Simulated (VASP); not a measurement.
Input of a VASP 6.6.1 run:

File INCAR:

```
SYSTEM = Ca
ALGO = Normal ; EDIFF = 1E-6
ENCUT = 500 ; GGA_COMPAT = .False.
ISIF = 2 ; ISMEAR = -1
LASPH = .True. ; LCHARG = .False.
LREAL = .False. ; LWAVE = .False.
NBANDS = 11 ; NELM = 120
PREC = Accurate ; SIGMA = 0.08
```

KPOINTS

```
k-points
0
Gamma
  13 13 13
  0 0 0
```

POSCAR

```
Ca
1.0
    0.0000000000      2.6714644531      2.6714644531
    2.6714644531      0.0000000000      2.6714644531
    2.6714644531      2.6714644531      0.0000000000
Ca
1
Direct
    0.0000000000      0.0000000000      0.0000000000
```

Potentials or basis: VASP PAW LDA potentials, release 64 (Ca_sv).

Launch:

```console
$ cat potpaw_LDA.64/Ca_sv/POTCAR > POTCAR
$ mpirun -np 1 vasp_std > vasp.out
```

(1) What does it give for the band gap on the k mesh?

(2) What does it give for the pressure?

Answers

(1) zero (bands 5 and 6 overlap by 0.07 eV).

(2) 0.0 GPa.

Run time: the LDA single point behind this took 15 s of wall time on one MPI rank of Intel Xeon (Emerald Rapids). The host was shared with other jobs, which can slow a run.
